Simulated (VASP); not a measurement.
# Zr3S2 (R32) in VASP: single point with r2SCAN

Aim: the single point of Zr3S2 with r2SCAN.

Everything below comes from runs of VASP 6.6.1. Logs are shortened: lines on timing, memory, paths and dates and some standing lists are left out, and cuts for length are marked.

## (1) The cell of the first run

Symmetry: R32, No. 155, trigonal system. The conventional cell has a = 5.782 Å, b = 5.782 Å, c = 10.484 Å, α = 90.00°, β = 90.00°, γ = 120.00°. Within 3.5 Å of Zr (site symmetry 2) lie 4 S at 2.60 to 2.61 Å and 8 Zr at 3.31 to 3.49 Å. Within 3.5 Å of S (site symmetry 3) lie 6 Zr at 2.60 to 2.61 Å and 4 S at 3.34 to 3.46 Å.

## (2) Single point, r2SCAN

Input file POSCAR:

```
Zr3S2
1.0
    2.8907848007      1.6689953829      3.4945208812
   -2.8907848007      1.6689953829      3.4945208812
    0.0000000000     -3.3379907657      3.4945208812
Zr S
3 2
Direct
    0.1619358705      0.8380641295      0.5000000000
    0.5000000000      0.1619358705      0.8380641295
    0.8380641295      0.5000000000      0.1619358705
    0.3351262691      0.3351262691      0.3351262691
    0.6648737309      0.6648737309      0.6648737309
```

Input file INCAR.step1:

```
SYSTEM = Zr3S2
PREC = Accurate
ENCUT = 520
ISMEAR = 0
SIGMA = 0.1
LREAL = .False.
LASPH = .True.
NELM = 100
NBANDS = 32
GGA = PE
ALGO = Normal
EDIFF = 1E-4
LWAVE = .True.
LCHARG = .False.
```

Input file INCAR.step2:

```
SYSTEM = Zr3S2
PREC = Accurate
ENCUT = 520
EDIFF = 1E-6
ISMEAR = 0
SIGMA = 0.1
LREAL = .False.
LASPH = .True.
NELM = 100
ALGO = Normal
ISIF = 2
LWAVE = .False.
LCHARG = .False.
METAGGA = R2SCAN
LMIXTAU = .True.
NBANDS = 32
ISTART = 1
```

Input file KPOINTS:

```
Automatic mesh
0
Gamma
  12 12 12
  0 0 0
```

Potentials or basis: VASP PAW PBE potentials, release 64 (Zr_sv, S).

Run with:

```sh
$ cat potpaw_PBE.64/Zr_sv/POTCAR potpaw_PBE.64/S/POTCAR > POTCAR
$ cp INCAR.step1 INCAR
$ mpirun -np 1 vasp_std > vasp.out
$ cp INCAR.step2 INCAR
$ mpirun -np 1 vasp_std > vasp.out
```

OUTCAR:

```text
SYSTEM = Zr3S2
   PREC = Accurate
   ENCUT = 520
   EDIFF = 1E-6
   ISMEAR = 0
   LREAL = .False.
   LASPH = .True.
   NELM = 100
   ISIF = 2
   METAGGA = R2SCAN
   ISTART = 1

 ion  position               nearest neighbor table
   1  0.162  0.838  0.500-   4 2.60   5 2.60   5 2.61   4 2.61   3 3.31   2 3.31   3 3.31   2 3.31
                             3 3.39   2 3.39   2 3.49   3 3.49
   2  0.500  0.162  0.838-   4 2.60   5 2.60   4 2.61   5 2.61   3 3.31   3 3.31   1 3.31   1 3.31
                             1 3.39   3 3.39   1 3.49   3 3.49
   3  0.838  0.500  0.162-   5 2.60   4 2.60   5 2.61   4 2.61   2 3.31   2 3.31   1 3.31   1 3.31
                             1 3.39   2 3.39   1 3.49   2 3.49
   4  0.335  0.335  0.335-   2 2.60   3 2.60   1 2.60   2 2.61   1 2.61   3 2.61
   5  0.665  0.665  0.665-   3 2.60   2 2.60   1 2.60   3 2.61   1 2.61   2 2.61

  LATTYP: Found a trigonal (rhomboedric) cell.
 ALAT       =     4.8325830092
 COS(alpha) =     0.2843463748

  Lattice vectors:

 A1 = (   2.8907848007,   1.6689953829,   3.4945208812)
 A2 = (  -2.8907848007,   1.6689953829,   3.4945208812)
 A3 = (   0.0000000000,  -3.3379907657,   3.4945208812)

Analysis of symmetry for initial positions (statically):
=====================================================================
 Subroutine PRICEL returns:
 Original cell was already a primitive cell.

 Routine SETGRP: Setting up the symmetry group for a
 trigonal (rhombohedral) supercell.

 Subroutine GETGRP returns: Found  6 space group operations
 (whereof  6 operations were pure point group operations)
 out of a pool of 12 trial point group operations.

The static configuration has the point symmetry D_3 .

Analysis of symmetry for dynamics (positions and initial velocities):
=====================================================================
 Subroutine PRICEL returns:
 Original cell was already a primitive cell.

 Routine SETGRP: Setting up the symmetry group for a
 trigonal (rhombohedral) supercell.

 Subroutine GETGRP returns: Found  6 space group operations
 (whereof  6 operations were pure point group operations)
 out of a pool of 12 trial point group operations.

The dynamic configuration has the point symmetry D_3 .

 Subroutine INISYM returns: Found  6 space group operations
 (whereof  6 operations are pure point group operations),
 and found     1 'primitive' translations

----------------------------------------------------------------------------------------

                                     Primitive cell

  volume of cell :     101.1602

  direct lattice vectors                    reciprocal lattice vectors
     2.890784801  1.668995383  3.494520881     0.172963411  0.099860472  0.095387421
    -2.890784801  1.668995383  3.494520881    -0.172963411  0.099860472  0.095387421
     0.000000000 -3.337990766  3.494520881     0.000000000 -0.199720944  0.095387421

  length of vectors
     4.832583009  4.832583009  4.832583009     0.221330557  0.221330557  0.221330557

  position of ions in fractional coordinates (direct lattice)
     0.161935871  0.838064129  0.500000000
     0.500000000  0.161935871  0.838064129
     0.838064129  0.500000000  0.161935871
     0.335126269  0.335126269  0.335126269
     0.664873731  0.664873731  0.664873731

  ion indices of the primitive-cell ions
   primitive index   ion index
                 1           1
                 2           2
                 3           3
                 4           4
                 5           5

----------------------------------------------------------------------------------------

 KPOINTS: Automatic mesh

Automatic generation of k-mesh.
 Grid dimensions read from file:
 generate k-points for:   12   12   12

 Generating k-lattice:

  Cartesian coordinates                     Fractional coordinates (reciprocal lattice)
     0.014413618  0.008321706  0.007948952     0.083333333  0.000000000 -0.000000000
    -0.014413618  0.008321706  0.007948952     0.000000000  0.083333333 -0.000000000
     0.000000000 -0.016643412  0.007948952    -0.000000000 -0.000000000  0.083333333

  Length of vectors
     0.018444213  0.018444213  0.018444213

  Shift w.r.t. Gamma in fractional coordinates (k-lattice)
     0.000000000  0.000000000  0.000000000

 Subroutine IBZKPT returns following result:
 ===========================================

 Found    189 irreducible k-points:

 Following reciprocal coordinates:
            Coordinates               Weight
  0.000000  0.000000  0.000000      1.000000
  0.083333 -0.000000 -0.000000      6.000000
  0.166667 -0.000000  0.000000      6.000000
  0.250000 -0.000000  0.000000      6.000000
  0.333333 -0.000000 -0.000000      6.000000
  0.416667 -0.000000 -0.000000      6.000000
[... 16 lines left out ...]
  0.500000  0.166667  0.000000     12.000000
 -0.416667  0.166667  0.000000     12.000000
 [... further k-points ...]
   k-points           NKPTS =    189   k-points in BZ     NKDIM =    189   number of bands    NBANDS=     32
   number of dos      NEDOS =    301   number of ions     NIONS =      5
   total plane-waves  NPLWV =  46656
   dimension x,y,z NGX =    36 NGY =   36 NGZ =   36
   dimension x,y,z NGXF=    72 NGYF=   72 NGZF=   72
   ions per type =               3   2
   NGX,Y,Z   is equivalent  to a cutoff of  12.38, 12.38, 12.38 a.u.
   NGXF,Y,Z  is equivalent  to a cutoff of  24.77, 24.77, 24.77 a.u.
 SYSTEM =  Zr3S2
   PREC   = accura    normal or accurate (medium, high low for compatibility)
   ISTART =      1    job   : 0-new  1-cont  2-samecut
   ICHARG =      0    charge: 1-file 2-atom 10-const
   ISPIN  =      1    spin polarized calculation?
   LNONCOLLINEAR =      F non collinear calculations
   LSORBIT =      F    spin-orbit coupling
   LASPH  =      T    aspherical Exc in radial PAW
   ENCUT  =  520.0 eV  38.22 Ry    6.18 a.u.   8.99  8.99  8.99*2*pi/ulx,y,z
   NELM   =    100;   NELMIN=  2; NELMDL=  0     # of ELM steps
   EDIFF  = 0.1E-05   stopping-criterion for ELM
   LREAL  =      F    real-space projection
   EDIFFG = 0.1E-04   stopping-criterion for IOM
   NSW    =      0    number of steps for IOM
   IBRION =     -1    ionic relax: 0-MD 1-quasi-New 2-CG
   NFREE  =      0    steps in history (QN), initial steepest desc. (CG)
   ISIF   =      2    stress and relaxation
   ISYM   =      2    0-nonsym 1-usesym 2-fastsym
   POTIM  = 0.5000    time-step for ionic-motion
   TEBEG  =    0.0;   TEEND  =   0.0 temperature during run
   PSTRESS=    0.0 pullay stress
   NELECT =      48.0000    total number of electrons
   NUPDOWN=      -1.0000    fix difference up-down
   EMIN   =  10.00;   EMAX   =-10.00  energy-range for DOS
   EFERMI =   0.00;   METHOD = LEGACY
   ISMEAR =     0;   SIGMA  =   0.10  broadening in eV -4-tet -1-fermi 0-gaus
   EFERMI_NEDOS =   21; number of points for ismear=-14 and -15
   IALGO  =     38    algorithm
   IMIX   =      4    mixing-type and parameters
     AMIX     =   0.40;   BMIX     =  1.00
     AMIX_MAG =   1.60;   BMIX_MAG =  1.00
  volume/ion in A,a.u.               =      20.23       136.53
  Fermi-wavevector in a.u.,A,eV,Ry     =   1.276886  2.412964 22.183439  1.630437
  Thomas-Fermi vector in A             =   2.409516
   LORBIT       =      0    0 simple, 1 ext, 2 COOP (PROOUT), +10 PAW based schemes
   METAGGA = R2SCAN    functional components
   LHFCALC =     F    Hartree Fock is set to
   AEXX    =    0.0000 exact exchange contribution
   IVDW    =     0    specifies the selected vdW correction
   LEPSILON=     F    determine dielectric tensor
   LRPA    =     F    only Hartree local field effects (RPA)
 non-spin polarized calculation
 Gauss-broadening in eV      SIGMA  =   0.10
  energy-cutoff  :      520.00
  volume of cell :      101.16
 maximum number of plane-waves:      2748
   NGX = 17   NGY = 17   NGZ = 17

 number of electron      47.9999999 magnetization

 Free energy of the ion-electron system (eV)
  ---------------------------------------------------
  ext. energy  EPLUGINS =         0.00000000
  ---------------------------------------------------
  free energy    TOTEN  =       -90.43089735 eV

  energy without entropy =      -90.42174614  energy(sigma->0) =      -90.42632175

 E-fermi :   8.9994     XC(G=0): -11.6486

 val. band max:        8.9973667396   @ k =   0.3333   0.2500   0.2500
 cond. band min:       9.0026960822   @ k =   0.4167   0.3333   0.3333
 fundamental gap:      0.0053293426
 Fermi energy:         8.9993931754

 k-point     1 :       0.0000    0.0000    0.0000
  band No.  band energies     occupation
      1     -41.8442      2.00000
      2     -41.7560      2.00000
      3     -41.7560      2.00000
      4     -19.3197      2.00000
      5     -19.3197      2.00000
      6     -19.3158      2.00000
[... 24 lines left out ...]
     31      12.4393      0.00000
     32      12.8933      0.00000

 k-point     2 :       0.0833   -0.0000   -0.0000
  band No.  band energies     occupation
      1     -41.8426      2.00000
      2     -41.7583      2.00000
      3     -41.7554      2.00000
      4     -19.3519      2.00000
      5     -19.3373      2.00000
      6     -19.3221      2.00000
[... 24 lines left out ...]
     31      12.5989      0.00000
     32      12.8753      0.00000

 k-point     3 :       0.1667   -0.0000    0.0000
  band No.  band energies     occupation
      1     -41.8378      2.00000
      2     -41.7625      2.00000
      3     -41.7559      2.00000
      4     -19.3799      2.00000
      5     -19.3702      2.00000
      6     -19.3383      2.00000
[... 24 lines left out ...]
     31      12.6650      0.00000
     32      12.8490      0.00000

 k-point     4 :       0.2500   -0.0000    0.0000
  band No.  band energies     occupation
      1     -41.8303      2.00000
      2     -41.7688      2.00000
      3     -41.7570      2.00000
      4     -19.3996      2.00000
      5     -19.3945      2.00000
      6     -19.3485      2.00000
[... 24 lines left out ...]
     31      12.6425      0.00000
     32      12.9414      0.00000

 k-point     5 :       0.3333   -0.0000   -0.0000
  band No.  band energies     occupation
      1     -41.8207      2.00000
      2     -41.7771      2.00000
      3     -41.7582      2.00000
      4     -19.4221      2.00000
      5     -19.4001      2.00000
      6     -19.3434      2.00000
[... 584 lines left out ...]
     31      12.8017      0.00000
     32      12.8811      0.00000

 k-point    22 :       0.4167    0.1667   -0.0000
  band No.  band energies     occupation
      1     -41.8131      2.00000
      2     -41.7807      2.00000
      3     -41.7618      2.00000
      4     -19.4357      2.00000
      5     -19.3908      2.00000
      6     -19.3803      2.00000
[... 24 lines left out ...]
     31      12.6985      0.00000
     32      12.9443      0.00000

 k-point    23 :       0.5000    0.1667    0.0000
  band No.  band energies     occupation
      1     -41.8025      2.00000
      2     -41.7894      2.00000
      3     -41.7637      2.00000
      4     -19.4208      2.00000
      5     -19.4027      2.00000
      6     -19.3641      2.00000
[... 24 lines left out ...]
     31      12.5392      0.00000
     32      12.9237      0.00000

 k-point    24 :      -0.4167    0.1667    0.0000
  band No.  band energies     occupation
      1     -41.7999      2.00000
      2     -41.7909      2.00000
      3     -41.7649      2.00000
      4     -19.4159      2.00000
      5     -19.3993      2.00000
      6     -19.3423      2.00000
[... 24 lines left out ...]
     31      12.3569      0.00000
     32      12.8350      0.00000

 [... further k-points ...]

------------------------ aborting loop because EDIFF is reached ----------------------------------------

  FORCE on cell =-STRESS in cart. coord.  units (eV):
  Direction    XX          YY          ZZ          XY          YZ          ZX
  --------------------------------------------------------------------------------------
  -------------------------------------------------------------------------------------
  Total       -0.0192497     -0.0192497      0.0084330      0.0000000      0.0000000      0.0000000
  in kB       -0.3048777     -0.3048777      0.1335613      0.0000000      0.0000000      0.0000000
  external PRESSURE =      -0.1587314 kB  Pullay stress =       0.0000000 kB

 VOLUME and BASIS-vectors are now :
 -----------------------------------------------------------------------------
  energy-cutoff  :      520.00
  volume of cell :      101.16
      direct lattice vectors                 reciprocal lattice vectors
     2.890784801  1.668995383  3.494520881     0.172963411  0.099860472  0.095387421
    -2.890784801  1.668995383  3.494520881    -0.172963411  0.099860472  0.095387421
     0.000000000 -3.337990766  3.494520881     0.000000000 -0.199720944  0.095387421

 POSITION                                       TOTAL-FORCE (eV/Angst)
 -----------------------------------------------------------------------------------
     -1.95454      0.00000      5.24178         0.005955     -0.000000      0.000000
      0.97727     -1.69268      5.24178        -0.002977      0.005157      0.000000
      0.97727      1.69268      5.24178        -0.002977     -0.005157      0.000000
      0.00000      0.00000      3.51332         0.000000      0.000000      0.009349
      0.00000      0.00000      6.97025         0.000000     -0.000000     -0.009349
 -----------------------------------------------------------------------------------
    total drift:                               -0.000000      0.000000      0.000000

  FREE ENERGIE OF THE ION-ELECTRON SYSTEM (eV)
  ---------------------------------------------------
  free  energy   TOTEN  =       -90.4308973499 eV

  energy  without entropy=      -90.4217461415  energy(sigma->0) =      -90.42632175
```

It took 36 min on 1 thread of Oxide Virtual Turin-like, shared host; peak memory 0.53 GiB.

What came out:

| Item | Value |
| --- | --- |
| Free energy | -90.4309 eV |
| Pressure | 0.0 GPa |
| Largest force | 0.009 eV/Å |
| Band gap on the k mesh | zero (bands 24 and 25 overlap by 0.27 eV) |

Forces on the atoms (eV/Å):
```
Zr   0.006  0.000  0.000
Zr  -0.003  0.005  0.000
Zr  -0.003 -0.005  0.000
S    0.000  0.000  0.009
S    0.000  0.000 -0.009
```

Levels at points of the mesh, in eV from the Fermi level:
| k point | band 21 | band 22 | band 23 | band 24 | band 25 | band 26 | band 27 | band 28 |
| --- | --- | --- | --- | --- | --- | --- | --- | --- |
| (0.00, 0.00, 0.00) | -2.80 | -1.83 | 0.05 | 0.05 | 0.80 | 0.80 | 2.09 | 3.03 |
| (0.50, 0.00, 0.00) | -1.31 | -1.21 | -0.90 | -0.70 | -0.12 | 1.18 | 1.95 | 2.00 |
| (0.50, 0.50, 0.00) | -1.98 | -1.23 | -0.91 | -0.34 | -0.03 | 1.09 | 2.10 | 2.19 |
| (0.50, 0.50, 0.50) | -0.87 | -0.46 | -0.17 | -0.17 | 0.44 | 0.44 | 1.25 | 1.25 |

Caveat: the PAW data sets were made with another functional, which shifts forces and pressure a little.
